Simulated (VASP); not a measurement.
# ZnO (P6_3mc) in VASP: notebook, part 2 of 2

VASP 6.6.1. Earlier steps stand in the parts before.

### Step 3. Single point, PBE (atoms displaced along a vibrational mode, the cell strained)

File INCAR:

```
PREC     = Accurate       # precision mode
ENCUT    = 600            # plane-wave cutoff, eV
EDIFF    = 1E-6           # SCF threshold, eV
ISMEAR   = 0              # smearing method
SIGMA    = 0.05           # smearing width, eV
LREAL    = False          # projectors in reciprocal space
LASPH    = True           # aspherical terms in the spheres
NELM     = 120            # most SCF steps
ALGO     = Normal         # electronic algorithm
ISIF     = 2              # what is computed and relaxed
LWAVE    = False          # write WAVECAR
LCHARG   = False          # write CHGCAR
GGA      = PE             # functional
NBANDS   = 26             # bands
GGA_COMPAT= False
```

File KPOINTS:

```
Automatic mesh
0
Gamma
  9 9 6
```

File POSCAR:

```
ZnO
1.0
    3.2797238684      0.0000000000      0.0000000000
   -1.6398619342      2.8403241874      0.0000000000
    0.0000000000      0.0000000000      5.1704345937
Zn O
2 2
Direct
    0.3333333333      0.6666666667      0.0075371416
    0.6666666667      0.3333333333      0.5075371416
    0.3333333333      0.6666666667      0.3558723808
    0.6666666667      0.3333333333      0.8558723808
```

Potentials or basis: VASP PAW PBE potentials, release 64 (Zn, O).

Run with:

```
$ cat potpaw_PBE.64/Zn/POTCAR potpaw_PBE.64/O/POTCAR > POTCAR
$ mpirun -np 1 vasp_std > vasp.out
```

OUTCAR:

```text
PREC = Accurate
   ENCUT = 600
   EDIFF = 1E-6
   ISMEAR = 0
   LREAL = False
   LASPH = True
   NELM = 120
   ISIF = 2
   GGA = PE

 ion  position               nearest neighbor table
   1  0.333  0.667  0.008-   3 1.80   4 2.05   4 2.05   4 2.05
   2  0.667  0.333  0.508-   4 1.80   3 2.05   3 2.05   3 2.05
   3  0.333  0.667  0.356-   1 1.80   2 2.05   2 2.05   2 2.05
   4  0.667  0.333  0.856-   2 1.80   1 2.05   1 2.05   1 2.05

  LATTYP: Found a hexagonal cell.
 ALAT       =     3.2797238684
 C/A-ratio  =     1.5764847289

  Lattice vectors:

 A1 = (   3.2797238684,   0.0000000000,   0.0000000000)
 A2 = (  -1.6398619342,   2.8403241874,   0.0000000000)
 A3 = (   0.0000000000,   0.0000000000,   5.1704345937)

Analysis of symmetry for initial positions (statically):
=====================================================================
 Subroutine PRICEL returns:
 Original cell was already a primitive cell.

 Routine SETGRP: Setting up the symmetry group for a
[... 166 lines left out ...]

 Free energy of the ion-electron system (eV)
  ---------------------------------------------------
  ext. energy  EPLUGINS =         0.00000000
  ---------------------------------------------------
  free energy    TOTEN  =       -17.48499175 eV

  energy without entropy =      -17.48499175  energy(sigma->0) =      -17.48499175

 E-fermi :   1.3258     XC(G=0): -10.8427

 val. band max:        1.1035080820   @ k =   0.0000   0.0000   0.0000
 cond. band min:       1.9550874411   @ k =   0.0000   0.0000   0.0000
 fundamental gap:      0.8515793591
 Fermi energy:         1.3257993024

 k-point     1 :       0.0000    0.0000    0.0000
  band No.  band energies     occupation
      1     -16.9828      2.00000
      2     -16.2242      2.00000
      3      -4.8973      2.00000
      4      -4.6297      2.00000
      5      -4.4796      2.00000
      6      -4.4796      2.00000
[... 685 lines left out ...]
     25      14.5936      0.00000
     26      15.5355      0.00000

 [... further k-points ...]
[... 5 lines left out ...]
  --------------------------------------------------------------------------------------
  -------------------------------------------------------------------------------------
  Total       -0.5842552     -0.5842552      8.3091018      0.0000000      0.0000000      0.0000000
  in kB      -19.4348383    -19.4348383    276.3964242      0.0000000      0.0000000      0.0000000
  external PRESSURE =      79.1755825 kB  Pullay stress =       0.0000000 kB

 VOLUME and BASIS-vectors are now :
 -----------------------------------------------------------------------------
  energy-cutoff  :      600.00
  volume of cell :       48.17
      direct lattice vectors                 reciprocal lattice vectors
     3.279723868  0.000000000  0.000000000     0.304903718  0.176036243  0.000000000
    -1.639861934  2.840324187  0.000000000     0.000000000  0.352072487  0.000000000
     0.000000000  0.000000000  5.170434594     0.000000000  0.000000000  0.193407340

 POSITION                                       TOTAL-FORCE (eV/Angst)
 -----------------------------------------------------------------------------------
     -0.00000      1.89355      0.03897         0.000000     -0.000000     -2.259137
      1.63986      0.94677      2.62419        -0.000000      0.000000     -2.259137
     -0.00000      1.89355      1.84001        -0.000000      0.000000      2.259137
      1.63986      0.94677      4.42523         0.000000     -0.000000      2.259137
 -----------------------------------------------------------------------------------
    total drift:                               -0.000000      0.000000     -0.000522

  FREE ENERGIE OF THE ION-ELECTRON SYSTEM (eV)
  ---------------------------------------------------
  free  energy   TOTEN  =       -17.4849917478 eV

  energy  without entropy=      -17.4849917478  energy(sigma->0) =      -17.48499175
```

stdout:

```text
POSCAR found type information on POSCAR ZnO
 POSCAR found :  2 types and       4 ions
 scaLAPACK will be used
 LDA part: xc-table for (Slater+PW92), standard interpolation
 POSCAR, INCAR and KPOINTS ok, starting setup
 FFT: planning ... GRIDC
 FFT: planning ... GRID_SOFT
 FFT: planning ... GRID
 WAVECAR not read
 entering main loop
```

Run time: 82 s. Hardware: 1 thread of Intel Xeon 8481C, shared host; peak memory 0.21 GiB.

Results:

| Item | Value |
| --- | --- |
| Free energy | -17.4850 eV |
| Pressure | 7.9 GPa |
| Largest force | 2.259 eV/Å |
| Band gap on the k mesh | 0.85 eV |

Forces in eV/Å, atoms in the order of the input:
```
Zn   0.000  0.000 -2.259
Zn   0.000  0.000 -2.259
O    0.000  0.000  2.259
O    0.000  0.000  2.259
```

Stress tensor (GPa, compression positive):
```
-1.94  0.00  0.00
 0.00 -1.94  0.00
 0.00  0.00 27.64
```

Levels at points of the mesh, in eV from the valence-band top:
| k point | band 16 | band 17 | band 18 | band 19 | band 20 | band 21 |
| --- | --- | --- | --- | --- | --- | --- |
| (0.00, 0.00, 0.00) | -0.04 | -0.04 | 0.00 | 0.85 | 5.28 | 8.53 |
| (0.00, 0.00, 0.50) | -0.59 | -0.59 | -0.59 | 3.44 | 3.44 | 10.55 |

Caveat: the cell differs from its parent crystal (atoms displaced along a vibrational mode, the cell strained); the stress differs along the axes, from -2 to 28 GPa; forces of over 1 eV/Å act on the atoms, so gaps and moduli don't describe the material at rest.

### Step 4. Single point, PBE (atoms displaced along a vibrational mode, the cell strained)

File INCAR:

```
SYSTEM = ZnO
  PREC = Accurate
  ENCUT = 600
  EDIFF = 1E-6
  ISMEAR = 0
  SIGMA = 0.05
  LREAL = .FALSE.
  LASPH = .TRUE.
  NELM = 120
  ALGO = Normal
  ISIF = 2
  LWAVE = .FALSE.
  LCHARG = .FALSE.
  GGA = PE
  NBANDS = 26
  GGA_COMPAT = .FALSE.
```

File KPOINTS:

```
Automatic mesh
0
G
  9 9 6
  0 0 0
```

File POSCAR:

```
ZnO
1.0
    3.2797238684      0.0000000000      0.0000000000
   -1.6398619342      2.8403241874      0.0000000000
    0.0000000000      0.0000000000      5.1704345937
Zn O
2 2
Direct
    0.3333333333      0.6666666667     -0.0005384615
    0.6666666667      0.3333333333      0.4994615385
    0.3333333333      0.6666666667      0.3888733766
    0.6666666667      0.3333333333      0.8888733766
```

Run with:

```
$ cat potpaw_PBE.64/Zn/POTCAR potpaw_PBE.64/O/POTCAR > POTCAR
$ mpirun -np 1 vasp_std > vasp.out
```

It took 76 s on 1 thread of Intel Xeon 8481C, shared host; peak memory 0.2 GiB.

It converged, with:

| Property | Result |
| --- | --- |
| Free energy | -17.8380 eV |
| Pressure | 3.9 GPa |
| Largest force | 0.120 eV/Å |
| Band gap on the k mesh | 0.79 eV |

Forces on the atoms (eV/Å):
```
Zn   0.000  0.000  0.120
Zn   0.000  0.000  0.120
O    0.000  0.000 -0.120
O    0.000  0.000 -0.120
```

Stress tensor (GPa, compression positive):
```
3.77 0.00 0.00
0.00 3.77 0.00
0.00 0.00 4.24
```

Levels at points of the mesh, in eV from the valence-band top:
| k point | band 16 | band 17 | band 18 | band 19 | band 20 | band 21 |
| --- | --- | --- | --- | --- | --- | --- |
| (0.00, 0.00, 0.00) | -0.11 | 0.00 | 0.00 | 0.79 | 5.07 | 8.33 |
| (0.00, 0.00, 0.50) | -0.37 | -0.37 | -0.37 | 3.46 | 3.46 | 10.11 |

Caveat: the cell differs from its parent crystal (atoms displaced along a vibrational mode, the cell strained); the cell stands under pressure; semilocal functionals underestimate gaps, and a narrow one can read as zero.

### Step 5. Single point, PBE (atoms displaced along a vibrational mode, the cell strained)

File INCAR:

```
ALGO = Normal
EDIFF = 1E-6
ENCUT = 600
GGA = PE
GGA_COMPAT = F
ISIF = 2
ISMEAR = 0
LASPH = T
LCHARG = F
LREAL = F
LWAVE = F
NBANDS = 26
NELM = 120
PREC = Accurate
SIGMA = 0.05
```

File KPOINTS:

```
k-points
0
Gamma
  9 9 6
```

File POSCAR:

```
ZnO
1.0
    3.2797238684      0.0000000000      0.0000000000
   -1.6398619342      2.8403241874      0.0000000000
    0.0000000000      0.0000000000      5.1704345937
Zn O
2 2
Direct
    0.3333333333      0.6666666667     -0.0045739518
    0.6666666667      0.3333333333      0.4954260482
    0.3333333333      0.6666666667      0.4053644294
    0.6666666667      0.3333333333      0.9053644294
```

Potentials or basis: VASP PAW PBE potentials, release 64 (Zn, O).

Run with:

```
$ cat potpaw_PBE.64/Zn/POTCAR potpaw_PBE.64/O/POTCAR > POTCAR
$ mpirun -np 1 vasp_std > vasp.out
```

OUTCAR:

```text
EDIFF = 1E-6
   ENCUT = 600
   GGA = PE
   ISIF = 2
   ISMEAR = 0
   LASPH = T
   LREAL = F
   NELM = 120
   PREC = Accurate

 ion  position               nearest neighbor table
   1  0.333  0.667  0.995-   4 1.95   4 1.95   4 1.95   3 2.12
   2  0.667  0.333  0.495-   3 1.95   3 1.95   3 1.95   4 2.12
   3  0.333  0.667  0.405-   2 1.95   2 1.95   2 1.95   1 2.12
   4  0.667  0.333  0.905-   1 1.95   1 1.95   1 1.95   2 2.12

  LATTYP: Found a hexagonal cell.
 ALAT       =     3.2797238684
 C/A-ratio  =     1.5764847289

  Lattice vectors:

 A1 = (   3.2797238684,   0.0000000000,   0.0000000000)
 A2 = (  -1.6398619342,   2.8403241874,   0.0000000000)
 A3 = (   0.0000000000,   0.0000000000,   5.1704345937)

Analysis of symmetry for initial positions (statically):
=====================================================================
 Subroutine PRICEL returns:
 Original cell was already a primitive cell.

 Routine SETGRP: Setting up the symmetry group for a
 hexagonal supercell.

 Subroutine GETGRP returns: Found 12 space group operations
 (whereof  6 operations were pure point group operations)
 out of a pool of 24 trial point group operations.

The static configuration has the point symmetry C_3v.
 The point group associated with its full space group is C_6v.

Analysis of symmetry for dynamics (positions and initial velocities):
=====================================================================
 Subroutine PRICEL returns:
 Original cell was already a primitive cell.

 Routine SETGRP: Setting up the symmetry group for a
 hexagonal supercell.

 Subroutine GETGRP returns: Found 12 space group operations
 (whereof  6 operations were pure point group operations)
 out of a pool of 24 trial point group operations.

The dynamic configuration has the point symmetry C_3v.
 The point group associated with its full space group is C_6v.

 Subroutine INISYM returns: Found 12 space group operations
 (whereof  6 operations are pure point group operations),
 and found     1 'primitive' translations

----------------------------------------------------------------------------------------

                                     Primitive cell

  volume of cell :      48.1651

  direct lattice vectors                    reciprocal lattice vectors
     3.279723868  0.000000000  0.000000000     0.304903718  0.176036243  0.000000000
    -1.639861934  2.840324187  0.000000000     0.000000000  0.352072487  0.000000000
     0.000000000  0.000000000  5.170434594     0.000000000  0.000000000  0.193407340

  length of vectors
     3.279723868  3.279723868  5.170434594     0.352072487  0.352072487  0.193407340

  position of ions in fractional coordinates (direct lattice)
     0.333333333  0.666666667  0.995426048
     0.666666667  0.333333333  0.495426048
     0.333333333  0.666666667  0.405364429
     0.666666667  0.333333333  0.905364429

  ion indices of the primitive-cell ions
   primitive index   ion index
                 1           1
                 2           2
                 3           3
                 4           4

----------------------------------------------------------------------------------------

 KPOINTS: k-points

Automatic generation of k-mesh.
 Grid dimensions read from file:
 generate k-points for:    9    9    6

 Generating k-lattice:

  Cartesian coordinates                     Fractional coordinates (reciprocal lattice)
     0.033878191  0.019559583  0.000000000     0.111111111  0.000000000  0.000000000
     0.000000000  0.039119165  0.000000000     0.000000000  0.111111111  0.000000000
     0.000000000  0.000000000  0.032234557     0.000000000  0.000000000  0.166666667

  Length of vectors
     0.039119165  0.039119165  0.032234557

  Shift w.r.t. Gamma in fractional coordinates (k-lattice)
     0.000000000  0.000000000  0.000000000

 Subroutine IBZKPT returns following result:
 ===========================================

 Found     48 irreducible k-points:

 Following reciprocal coordinates:
            Coordinates               Weight
  0.000000  0.000000  0.000000      1.000000
  0.111111 -0.000000  0.000000      6.000000
  0.222222  0.000000  0.000000      6.000000
  0.333333  0.000000  0.000000      6.000000
  0.444444  0.000000  0.000000      6.000000
  0.111111  0.111111  0.000000      6.000000
[... 16 lines left out ...]
  0.333333  0.222222  0.166667     24.000000
  0.333333  0.333333  0.166667      4.000000
 [... further k-points ...]
   k-points           NKPTS =     48   k-points in BZ     NKDIM =     48   number of bands    NBANDS=     26
   number of dos      NEDOS =    301   number of ions     NIONS =      4
   total plane-waves  NPLWV =  32928
   dimension x,y,z NGX =    28 NGY =   28 NGZ =   42
   dimension x,y,z NGXF=    56 NGYF=   56 NGZF=   84
   ions per type =               2   2
   NGX,Y,Z   is equivalent  to a cutoff of  14.19, 14.19, 13.50 a.u.
   NGXF,Y,Z  is equivalent  to a cutoff of  28.39, 28.39, 27.01 a.u.
 SYSTEM =  unknown system
   PREC   = accura    normal or accurate (medium, high low for compatibility)
   ISTART =      0    job   : 0-new  1-cont  2-samecut
   ICHARG =      2    charge: 1-file 2-atom 10-const
   ISPIN  =      1    spin polarized calculation?
   LNONCOLLINEAR =      F non collinear calculations
   LSORBIT =      F    spin-orbit coupling
   LASPH  =      T    aspherical Exc in radial PAW
   ENCUT  =  600.0 eV  44.10 Ry    6.64 a.u.   6.55  6.55 10.33*2*pi/ulx,y,z
   NELM   =    120;   NELMIN=  2; NELMDL= -5     # of ELM steps
   EDIFF  = 0.1E-05   stopping-criterion for ELM
   LREAL  =      F    real-space projection
   EDIFFG = 0.1E-04   stopping-criterion for IOM
   NSW    =      0    number of steps for IOM
   IBRION =     -1    ionic relax: 0-MD 1-quasi-New 2-CG
   NFREE  =      0    steps in history (QN), initial steepest desc. (CG)
   ISIF   =      2    stress and relaxation
   ISYM   =      2    0-nonsym 1-usesym 2-fastsym
   POTIM  = 0.5000    time-step for ionic-motion
   TEBEG  =    0.0;   TEEND  =   0.0 temperature during run
   PSTRESS=    0.0 pullay stress
   NELECT =      36.0000    total number of electrons
   NUPDOWN=      -1.0000    fix difference up-down
   EMIN   =  10.00;   EMAX   =-10.00  energy-range for DOS
   EFERMI =   0.00;   METHOD = LEGACY
   ISMEAR =     0;   SIGMA  =   0.05  broadening in eV -4-tet -1-fermi 0-gaus
   EFERMI_NEDOS =   21; number of points for ismear=-14 and -15
   IALGO  =     38    algorithm
   IMIX   =      4    mixing-type and parameters
     AMIX     =   0.40;   BMIX     =  1.00
     AMIX_MAG =   1.60;   BMIX_MAG =  1.00
  volume/ion in A,a.u.               =      12.04        81.26
  Fermi-wavevector in a.u.,A,eV,Ry     =   1.485702  2.807569 30.032265  2.207309
  Thomas-Fermi vector in A             =   2.599080
   LORBIT       =      0    0 simple, 1 ext, 2 COOP (PROOUT), +10 PAW based schemes
   GGA     = PE    functional components
   LHFCALC =     F    Hartree Fock is set to
   AEXX    =    0.0000 exact exchange contribution
   IVDW    =     0    specifies the selected vdW correction
   LEPSILON=     F    determine dielectric tensor
   LRPA    =     F    only Hartree local field effects (RPA)
 non-spin polarized calculation
 Gauss-broadening in eV      SIGMA  =   0.05
  energy-cutoff  :      600.00
  volume of cell :       48.17
 maximum number of plane-waves:      1640
 NGX is ok and might be reduce to    28

 number of electron      36.0000002 magnetization

 Free energy of the ion-electron system (eV)
  ---------------------------------------------------
  ext. energy  EPLUGINS =         0.00000000
  ---------------------------------------------------
  free energy    TOTEN  =       -17.76558331 eV

  energy without entropy =      -17.76558331  energy(sigma->0) =      -17.76558331

 E-fermi :   1.3750     XC(G=0): -10.8464

 val. band max:        1.1209989084   @ k =   0.0000   0.0000   0.0000
 cond. band min:       1.9331116503   @ k =   0.0000   0.0000   0.0000
 fundamental gap:      0.8121127420
 Fermi energy:         1.3750245556

 k-point     1 :       0.0000    0.0000    0.0000
  band No.  band energies     occupation
      1     -16.9054      2.00000
      2     -16.1913      2.00000
      3      -4.6755      2.00000
      4      -4.6755      2.00000
      5      -4.5922      2.00000
      6      -4.5922      2.00000
[... 18 lines left out ...]
     25      14.9306      0.00000
     26      15.4349      0.00000
[... 644 lines left out ...]
      4      -4.2947      2.00000
      5      -4.2947      2.00000
      6      -3.9645      2.00000
[... 18 lines left out ...]
     25      14.3341      0.00000
     26      15.3382      0.00000

 [... further k-points ...]
[... 5 lines left out ...]
  --------------------------------------------------------------------------------------
  -------------------------------------------------------------------------------------
  Total        1.9880240      1.9880240      0.0583822      0.0000000      0.0000000      0.0000000
  in kB       66.1302196     66.1302196      1.9420422      0.0000000      0.0000000      0.0000000
  external PRESSURE =      44.7341605 kB  Pullay stress =       0.0000000 kB

 VOLUME and BASIS-vectors are now :
 -----------------------------------------------------------------------------
  energy-cutoff  :      600.00
  volume of cell :       48.17
      direct lattice vectors                 reciprocal lattice vectors
     3.279723868  0.000000000  0.000000000     0.304903718  0.176036243  0.000000000
    -1.639861934  2.840324187  0.000000000     0.000000000  0.352072487  0.000000000
     0.000000000  0.000000000  5.170434594     0.000000000  0.000000000  0.193407340

 POSITION                                       TOTAL-FORCE (eV/Angst)
 -----------------------------------------------------------------------------------
     -0.00000      1.89355      5.14679        -0.000000     -0.000000      0.504256
      1.63986      0.94677      2.56157         0.000000     -0.000000      0.504256
     -0.00000      1.89355      2.09591        -0.000000      0.000000     -0.504256
      1.63986      0.94677      4.68113        -0.000000     -0.000000     -0.504256
 -----------------------------------------------------------------------------------
    total drift:                               -0.000000      0.000000      0.000155

  FREE ENERGIE OF THE ION-ELECTRON SYSTEM (eV)
  ---------------------------------------------------
  free  energy   TOTEN  =       -17.7655833072 eV

  energy  without entropy=      -17.7655833072  energy(sigma->0) =      -17.76558331
```

stdout:

```text
POSCAR found type information on POSCAR ZnO
 POSCAR found :  2 types and       4 ions
 scaLAPACK will be used
 LDA part: xc-table for (Slater+PW92), standard interpolation
 POSCAR, INCAR and KPOINTS ok, starting setup
 FFT: planning ... GRIDC
 FFT: planning ... GRID_SOFT
 FFT: planning ... GRID
 WAVECAR not read
 entering main loop
```

It took 52 s on 1 thread of Intel Xeon 8481C, shared host; peak memory 0.21 GiB.

What came out:

```yaml
Free_energy: -17.7656 eV
Pressure: 4.5 GPa
Largest_force: 0.504 eV/Å
Band_gap_on_the_k_mesh: 0.81 eV
```

Forces in eV/Å, atoms in the order of the input:
```
Zn   0.000  0.000  0.504
Zn   0.000  0.000  0.504
O    0.000  0.000 -0.504
O    0.000  0.000 -0.504
```

Caveat: the cell differs from its parent crystal (atoms displaced along a vibrational mode, the cell strained); the stress differs along the axes, from 0 to 7 GPa.

### Step 6. Overview

| cell | gap on the mesh (eV) | pressure (GPa) | largest force (eV/Å) |
| --- | --- | --- | --- |
| as given, atomic positions A | 0.80 | 4.1 | 0.36 |
| as given, atomic positions B | 0.85 | 7.9 | 2.26 |
| as given, atomic positions C | 0.79 | 3.9 | 0.12 |
| as given, atomic positions D | 0.81 | 4.5 | 0.50 |

Alike in all rows: task single point; level PBE; potentials or basis VASP PAW PBE potentials, release 64 (Zn, O); no spin polarisation; k mesh 9 × 9 × 6; cutoff (eV) 600; smearing gaussian 0.05 eV.

Caveats: the cell stands under pressure (at least some runs); semilocal functionals underestimate gaps, and a narrow one can read as zero (at least some runs); the stress differs along the axes, from -2 to 28 GPa (at least some runs); forces of over 1 eV/Å act on the atoms, so gaps and moduli don't describe the material at rest (at least some runs); the stress differs along the axes, from 0 to 7 GPa (at least some runs).

Total energies depend on the potentials used, so only differences within one code and one set of settings carry meaning.
